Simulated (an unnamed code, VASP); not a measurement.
# Mg: VASP beside the unnamed code

```
CELL_PARAMETERS angstrom
3.18719 0.00000 0.00000
-1.59359 2.76019 0.00000
0.00000 0.00000 5.11359
ATOMIC_POSITIONS crystal
Mg 0.33333 0.66667 0.25000
Mg 0.66667 0.33333 0.75000
```

Alike in both runs: functional PBEsol; k mesh 18 × 18 × 8; occupations gaussian, width 0.1 eV; no spin polarisation.

The unnamed code relaxed the structure, and its values are those at the end. VASP's run is a single point on that final structure, the one shown.

|  | VASP | unnamed code |
| --- | --- | --- |
| version | VASP 6.6.1 | unnamed code |
| potentials or method | VASP PAW PBE potentials, release 64 (Mg) | scalar-relativistic, plane waves, PAW |
| plane-wave cutoff (eV) | 520 | 420 |
| valence electrons in the cell | 4 | 20 |

```csv
,VASP,unnamed code,unnamed code less VASP
gap on the k mesh at the Fermi level (eV),none,none,-
pressure (GPa),0.0,0.0,+0.05
```

VASP's potentials were made for PBE, not for PBEsol. A gap of «none» marks a metal or a gap that the smearing closes. With one functional, cell and mesh, what is left measures potentials, basis and numerics. VASP's potentials hold 4 valence electrons a cell and the unnamed code's 20, so a difference there can come from the potentials and not from the codes.

Time and hardware:

- unnamed code: 22 s of wall time on 1 thread of an Arm Neoverse V2, started by `dft run input.yaml --threads 1 --pin off --max-ram 2560MiB --backend cpu --events-out ev --progress --plain --runs-dir out`.

Each run was timed once on a host shared with other jobs, which can slow it. The unnamed code's time covers its whole relaxation, of 5 steps. The unnamed code was a development build. These times show the scale of the cost.
